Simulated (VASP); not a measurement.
# Si3BTe2 (P-4m2) in VASP: relaxation of cell and atoms with PBE

Aim: the relaxation of cell and atoms of Si3BTe2 with PBE.

Program: VASP 6.6.1. These are calculated values, not measurements. Logs are shortened: lines on timing, memory, paths and dates and some standing lists are left out, and cuts for length are marked.

### Step 1. The cell of the first run

Symmetry: P-4m2, No. 115, tetragonal system. The conventional cell has a = 3.353 Å, b = 3.353 Å, c = 10.257 Å, α = 90.00°, β = 90.00°, γ = 90.00°. Within 3.1 Å of Si (site symmetry -4m2) lie 4 B at 2.37 Å and 4 Si at 2.39 Å. Within 3.2 Å of Si (site symmetry 2mm) lie 2 Si at 2.39 Å and 2 B at 2.39 Å and 4 Te at 2.90 Å. Within 3.1 Å of B (site symmetry -4m2) lie 8 Si at 2.37 to 2.39 Å. Te (site symmetry 2mm) has 6 Si at 2.90 to 3.77 Å and 4 Te at 3.35 Å and 2 B at 3.77 Å within 3.8 Å.

The cell was generated, and may not be a known phase.

### Step 2. Relaxation of cell and atoms, PBE

Input file INCAR:

```
SYSTEM = Si3BTe2
ALGO = Normal
EDIFF = 1E-7
EDIFFG = -0.01
ENCUT = 600
GGA = PE
IBRION = 2
ISIF = 3
ISMEAR = 0
LASPH = .TRUE.
LCHARG = .FALSE.
LREAL = .FALSE.
LWAVE = .FALSE.
NELM = 100
NSW = 100
PREC = Accurate
SIGMA = 0.1
```

Input file KPOINTS:

```
k-points
0
G
  12 12 4
  0 0 0
```

Input file POSCAR:

```
Si3BTe2
1.0
    3.3527494222      0.0000000000      0.0000000000
    0.0000000000      3.3527494222      0.0000000000
    0.0000000000      0.0000000000     10.2573705962
Si B Te
3 1 2
Direct
    0.0000000000      0.0000000000      0.0000000000
    0.5000000000      0.0000000000      0.8337588491
    0.0000000000      0.5000000000      0.1662411509
    0.5000000000      0.5000000000      0.0000000000
    0.5000000000      0.0000000000      0.3292680199
    0.0000000000      0.5000000000      0.6707319801
```

Potentials or basis: VASP PAW PBE potentials, release 64 (Si, B, Te).

Command:

```sh
$ cat potpaw_PBE.64/Si/POTCAR potpaw_PBE.64/B/POTCAR potpaw_PBE.64/Te/POTCAR > POTCAR
$ mpirun -np 1 vasp_std > vasp.out
```

OUTCAR:

```text
SYSTEM = Si3BTe2
   EDIFF = 1E-7
   EDIFFG = -0.01
   ENCUT = 600
   GGA = PE
   IBRION = 2
   ISIF = 3
   ISMEAR = 0
   LASPH = .TRUE.
   LREAL = .FALSE.
   NELM = 100
   NSW = 100
   PREC = Accurate

 ion  position               nearest neighbor table
   1  0.000  0.000  0.000-   4 2.37   4 2.37   4 2.37   4 2.37   3 2.39   2 2.39   2 2.39   3 2.39

   2  0.500  0.000  0.834-   1 2.39   4 2.39   4 2.39   1 2.39   6 2.90   6 2.90   6 2.90   6 2.90

   3  0.000  0.500  0.166-   1 2.39   4 2.39   1 2.39   4 2.39   5 2.90   5 2.90   5 2.90   5 2.90

   4  0.500  0.500  0.000-   1 2.37   1 2.37   1 2.37   1 2.37   2 2.39   3 2.39   3 2.39   2 2.39

   5  0.500  0.000  0.329-   3 2.90   3 2.90   3 2.90   3 2.90
   6  0.000  0.500  0.671-   2 2.90   2 2.90   2 2.90   2 2.90

  LATTYP: Found a simple tetragonal cell.
 ALAT       =     3.3527494222
 C/A-ratio  =     3.0593907580

  Lattice vectors:

 A1 = (   3.3527494222,   0.0000000000,   0.0000000000)
 A2 = (   0.0000000000,   3.3527494222,   0.0000000000)
 A3 = (   0.0000000000,   0.0000000000,  10.2573705962)

Analysis of symmetry for initial positions (statically):
=====================================================================
 Subroutine PRICEL returns:
 Original cell was already a primitive cell.

 Routine SETGRP: Setting up the symmetry group for a
 simple tetragonal supercell.

 Subroutine GETGRP returns: Found  8 space group operations
 (whereof  8 operations were pure point group operations)
 out of a pool of 16 trial point group operations.

The static configuration has the point symmetry D_2d.

Analysis of symmetry for dynamics (positions and initial velocities):
=====================================================================
 Subroutine PRICEL returns:
 Original cell was already a primitive cell.

 Routine SETGRP: Setting up the symmetry group for a
 simple tetragonal supercell.

 Subroutine GETGRP returns: Found  8 space group operations
 (whereof  8 operations were pure point group operations)
 out of a pool of 16 trial point group operations.

The dynamic configuration has the point symmetry D_2d.

 Subroutine INISYM returns: Found  8 space group operations
 (whereof  8 operations are pure point group operations),
 and found     1 'primitive' translations

----------------------------------------------------------------------------------------

                                     Primitive cell

  volume of cell :     115.3024

  direct lattice vectors                    reciprocal lattice vectors
     3.352749422  0.000000000  0.000000000     0.298262672  0.000000000  0.000000000
     0.000000000  3.352749422  0.000000000     0.000000000  0.298262672  0.000000000
     0.000000000  0.000000000 10.257370596     0.000000000  0.000000000  0.097490872

  length of vectors
     3.352749422  3.352749422 10.257370596     0.298262672  0.298262672  0.097490872

  position of ions in fractional coordinates (direct lattice)
     0.000000000  0.000000000  0.000000000
     0.500000000  0.000000000  0.833758849
     0.000000000  0.500000000  0.166241151
     0.500000000  0.500000000  0.000000000
     0.500000000  0.000000000  0.329268020
     0.000000000  0.500000000  0.670731980

  ion indices of the primitive-cell ions
   primitive index   ion index
                 1           1
                 2           2
                 3           3
                 4           4
                 5           5
                 6           6

----------------------------------------------------------------------------------------

 KPOINTS: k-points

Automatic generation of k-mesh.
 Grid dimensions read from file:
 generate k-points for:   12   12    4

 Generating k-lattice:

  Cartesian coordinates                     Fractional coordinates (reciprocal lattice)
     0.024855223  0.000000000  0.000000000     0.083333333  0.000000000  0.000000000
     0.000000000  0.024855223  0.000000000     0.000000000  0.083333333  0.000000000
     0.000000000  0.000000000  0.024372718     0.000000000  0.000000000  0.250000000

  Length of vectors
     0.024855223  0.024855223  0.024372718

  Shift w.r.t. Gamma in fractional coordinates (k-lattice)
     0.000000000  0.000000000  0.000000000

 Subroutine IBZKPT returns following result:
 ===========================================

 Found     84 irreducible k-points:

 Following reciprocal coordinates:
            Coordinates               Weight
  0.000000  0.000000  0.000000      1.000000
  0.083333  0.000000  0.000000      4.000000
  0.166667  0.000000  0.000000      4.000000
  0.250000  0.000000  0.000000      4.000000
  0.333333  0.000000  0.000000      4.000000
  0.416667  0.000000  0.000000      4.000000
[... 16 lines left out ...]
  0.333333  0.333333  0.000000      4.000000
  0.416667  0.333333  0.000000      8.000000
 [... further k-points ...]
   k-points           NKPTS =     84   k-points in BZ     NKDIM =     84   number of bands    NBANDS=     17
   number of dos      NEDOS =    301   number of ions     NIONS =      6
   total plane-waves  NPLWV =  65856
   dimension x,y,z NGX =    28 NGY =   28 NGZ =   84
   dimension x,y,z NGXF=    56 NGYF=   56 NGZF=  168
   ions per type =               3   1   2
   NGX,Y,Z   is equivalent  to a cutoff of  13.88, 13.88, 13.61 a.u.
   NGXF,Y,Z  is equivalent  to a cutoff of  27.77, 27.77, 27.23 a.u.
 SYSTEM =  Si3BTe2
   PREC   = accura    normal or accurate (medium, high low for compatibility)
   ISTART =      0    job   : 0-new  1-cont  2-samecut
   ICHARG =      2    charge: 1-file 2-atom 10-const
   ISPIN  =      1    spin polarized calculation?
   LNONCOLLINEAR =      F non collinear calculations
   LSORBIT =      F    spin-orbit coupling
   LASPH  =      T    aspherical Exc in radial PAW
   ENCUT  =  600.0 eV  44.10 Ry    6.64 a.u.   6.70  6.70 20.49*2*pi/ulx,y,z
   NELM   =    100;   NELMIN=  2; NELMDL= -5     # of ELM steps
   EDIFF  = 0.1E-06   stopping-criterion for ELM
   LREAL  =      F    real-space projection
   EDIFFG = -.1E-01   stopping-criterion for IOM
   NSW    =    100    number of steps for IOM
   IBRION =      2    ionic relax: 0-MD 1-quasi-New 2-CG
   NFREE  =      1    steps in history (QN), initial steepest desc. (CG)
   ISIF   =      3    stress and relaxation
   ISYM   =      2    0-nonsym 1-usesym 2-fastsym
   POTIM  = 0.5000    time-step for ionic-motion
   TEBEG  =    0.0;   TEEND  =   0.0 temperature during run
   PSTRESS=    0.0 pullay stress
   NELECT =      27.0000    total number of electrons
   NUPDOWN=      -1.0000    fix difference up-down
   EMIN   =  10.00;   EMAX   =-10.00  energy-range for DOS
   EFERMI =   0.00;   METHOD = LEGACY
   ISMEAR =     0;   SIGMA  =   0.10  broadening in eV -4-tet -1-fermi 0-gaus
   EFERMI_NEDOS =   21; number of points for ismear=-14 and -15
   IALGO  =     38    algorithm
   IMIX   =      4    mixing-type and parameters
     AMIX     =   0.40;   BMIX     =  1.00
     AMIX_MAG =   1.60;   BMIX_MAG =  1.00
  volume/ion in A,a.u.               =      19.22       129.68
  Fermi-wavevector in a.u.,A,eV,Ry     =   1.009059  1.906846 13.853460  1.018201
  Thomas-Fermi vector in A             =   2.141964
   LORBIT       =      0    0 simple, 1 ext, 2 COOP (PROOUT), +10 PAW based schemes
   GGA     = PE    functional components
   LHFCALC =     F    Hartree Fock is set to
   AEXX    =    0.0000 exact exchange contribution
   IVDW    =     0    specifies the selected vdW correction
   LEPSILON=     F    determine dielectric tensor
   LRPA    =     F    only Hartree local field effects (RPA)
 conjugate gradient relaxation of ions
 non-spin polarized calculation
 Gauss-broadening in eV      SIGMA  =   0.10
  energy-cutoff  :      600.00
  volume of cell :      115.30
 maximum number of plane-waves:      3877
 NGX is ok and might be reduce to    28

--------------------------------------- Ionic step        1  -------------------------------------------

 number of electron      27.0000000 magnetization

 Free energy of the ion-electron system (eV)
  ---------------------------------------------------
  ext. energy  EPLUGINS =         0.00000000
  ---------------------------------------------------
  free energy    TOTEN  =       -26.26376358 eV

  energy without entropy =      -26.25283718  energy(sigma->0) =      -26.25830038

------------------------ aborting loop because EDIFF is reached ----------------------------------------

  FORCE on cell =-STRESS in cart. coord.  units (eV):
  Direction    XX          YY          ZZ          XY          YZ          ZX
  --------------------------------------------------------------------------------------
  -------------------------------------------------------------------------------------
  Total       -0.1734833     -0.1734833      0.5566926      0.0000000      0.0000000      0.0000000
  in kB       -2.4106269     -2.4106269      7.7354895      0.0000000      0.0000000      0.0000000
  external PRESSURE =       0.9714119 kB  Pullay stress =       0.0000000 kB
[... 101 lines left out ...]
  FREE ENERGIE OF THE ION-ELECTRON SYSTEM (eV)
  ---------------------------------------------------
  free  energy   TOTEN  =       -26.2666568757 eV

  energy  without entropy=      -26.2563126266  energy(sigma->0) =      -26.26148475

[... ionic steps 4 to 16 ...]

--------------------------------------- Ionic step       17  -------------------------------------------

 number of electron      27.0000001 magnetization

------------------------ aborting loop because EDIFF is reached ----------------------------------------

  FORCE on cell =-STRESS in cart. coord.  units (eV):
  Direction    XX          YY          ZZ          XY          YZ          ZX
  --------------------------------------------------------------------------------------
  -------------------------------------------------------------------------------------
  Total       -0.0374917     -0.0374917     -0.1057601      0.0000000      0.0000000      0.0000000
  in kB       -0.5149631     -0.5149631     -1.4526581      0.0000000      0.0000000      0.0000000
  external PRESSURE =      -0.8275281 kB  Pullay stress =       0.0000000 kB
[... 65 lines left out ...]
  energy  without entropy=      -26.2573927364  energy(sigma->0) =      -26.26256076

--------------------------------------- Ionic step       19  -------------------------------------------

 number of electron      27.0000001 magnetization

 Free energy of the ion-electron system (eV)
  ---------------------------------------------------
  ext. energy  EPLUGINS =         0.00000000
  ---------------------------------------------------
  free energy    TOTEN  =       -26.26775432 eV

  energy without entropy =      -26.25742893  energy(sigma->0) =      -26.26259163

 E-fermi :   7.6836     XC(G=0): -10.1252

 val. band max:        7.6804729199   @ k =   0.5000   0.0000   0.5000
 cond. band min:       7.7167745652   @ k =   0.4167   0.0833   0.2500
 fundamental gap:      0.0363016453
 Fermi energy:         7.6835978103

 k-point     1 :       0.0000    0.0000    0.0000
  band No.  band energies     occupation
      1      -6.5883      2.00000
      2      -5.7692      2.00000
      3      -4.7750      2.00000
      4      -1.1983      2.00000
      5       1.7483      2.00000
      6       4.6714      2.00000
[... 9 lines left out ...]
     16       9.3813      0.00000
     17      10.7394      0.00000
[... 443 lines left out ...]
      1      -3.2797      2.00000
      2      -2.8916      2.00000
      3      -2.2042      2.00000
      4      -1.0919      2.00000
      5       0.8085      2.00000
      6       1.6089      2.00000
[... 9 lines left out ...]
     16       6.8852      2.00000
     17       9.4778      0.00000

 [... further k-points ...]

------------------------ aborting loop because EDIFF is reached ----------------------------------------

  FORCE on cell =-STRESS in cart. coord.  units (eV):
  Direction    XX          YY          ZZ          XY          YZ          ZX
  --------------------------------------------------------------------------------------
  -------------------------------------------------------------------------------------
  Total        0.0007424      0.0007424     -0.0300360      0.0000000      0.0000000     -0.0000000
  in kB        0.0102092      0.0102092     -0.4130472      0.0000000      0.0000000     -0.0000000
  external PRESSURE =      -0.1308763 kB  Pullay stress =       0.0000000 kB
[... 21 lines left out ...]
  FREE ENERGIE OF THE ION-ELECTRON SYSTEM (eV)
  ---------------------------------------------------
  free  energy   TOTEN  =       -26.2677543204 eV

  energy  without entropy=      -26.2574289324  energy(sigma->0) =      -26.26259163

 reached required accuracy - stopping structural energy minimisation
```

Wall time 13 min (1 thread of Intel Xeon 6975P-C (Granite Rapids), shared host); peak memory 0.41 GiB.

What came out:

```yaml
Free_energy: -26.2678 eV
Relaxed_volume: 19.42 Å³/atom
Relaxed_cell: a = 3.348 Å, b = 3.348 Å, c = 10.393 Å, α = 90.00°, β = 90.00°, γ = 90.00°
Space_group_after_relaxing_to_0.1_Å: P-4m2 (No. 115)
Energy_gained_by_relaxing: 0.7 meV/atom
Ionic_steps: 19
Pressure_after_relaxing: 0.0 GPa
Largest_force_after_relaxing: 0.008 eV/Å
Band_gap_on_the_k_mesh: zero (an odd number of electrons rules out a gap without spin polarisation)
```

Forces in eV/Å, atoms in the order of the input:
```
Si   0.000  0.000  0.000
Si   0.000  0.000 -0.005
Si   0.000  0.000  0.005
B    0.000  0.000  0.000
Te   0.000  0.000 -0.008
Te   0.000  0.000  0.008
```

Step by step:
| step | energy change (eV) | largest force (eV/Å) | pressure (GPa) | volume (Å³) |
| --- | --- | --- | --- | --- |
| 1 | 0.0000 | 0.1408 | 0.10 | 115.30 |
| 2 | -0.0028 | 0.0411 | -0.05 | 115.50 |
| 3 | -0.0029 | 0.0448 | -0.07 | 115.52 |
| 4 | -0.0031 | 0.0288 | 0.04 | 115.38 |
| 5 | -0.0032 | 0.0199 | 0.10 | 115.31 |
| 6 | -0.0033 | 0.0146 | 0.02 | 115.46 |
| 7 | -0.0033 | 0.0123 | -0.02 | 115.52 |
| 8 | -0.0034 | 0.0151 | 0.00 | 115.54 |
| 9 | -0.0035 | 0.0237 | 0.05 | 115.60 |
| 10 | -0.0035 | 0.0235 | 0.03 | 115.67 |
| 11 | -0.0037 | 0.0230 | -0.03 | 115.89 |
| 12 | -0.0037 | 0.0221 | -0.16 | 116.33 |
| 13 | -0.0038 | 0.0206 | -0.16 | 116.35 |
| 14 | -0.0038 | 0.0162 | -0.14 | 116.41 |
| 15 | -0.0039 | 0.0159 | -0.11 | 116.52 |
| 16 | -0.0039 | 0.0160 | -0.05 | 116.76 |
| 17 | -0.0039 | 0.0160 | -0.08 | 116.65 |
| 18 | -0.0040 | 0.0122 | -0.05 | 116.58 |
| 19 | -0.0040 | 0.0075 | -0.01 | 116.51 |

Final structure:
```xyz
6
Lattice="3.3481 0.0000 0.0000 0.0000 3.3481 0.0000 0.0000 0.0000 10.3931" Properties=species:S:1:pos:R:3 pbc="T T T"
Si    0.0000    0.0000    0.0000
Si    1.6741    0.0000    8.6702
Si    0.0000    1.6741    1.7229
B     1.6741    1.6741    0.0000
Te    1.6741    0.0000    3.3831
Te    0.0000    1.6741    7.0101
```

Caveat: spin-orbit coupling is left out, which moves the levels of the heavy elements; this functional lacks dispersion, which binds layers or chains, so the pressure and a relaxed spacing across them are unreliable; an odd number of electrons without spin polarisation forces a metal; a magnetic or distorted state may lie lower.

The gap in the log of VASP goes by the Fermi energy; the results here count the filled bands.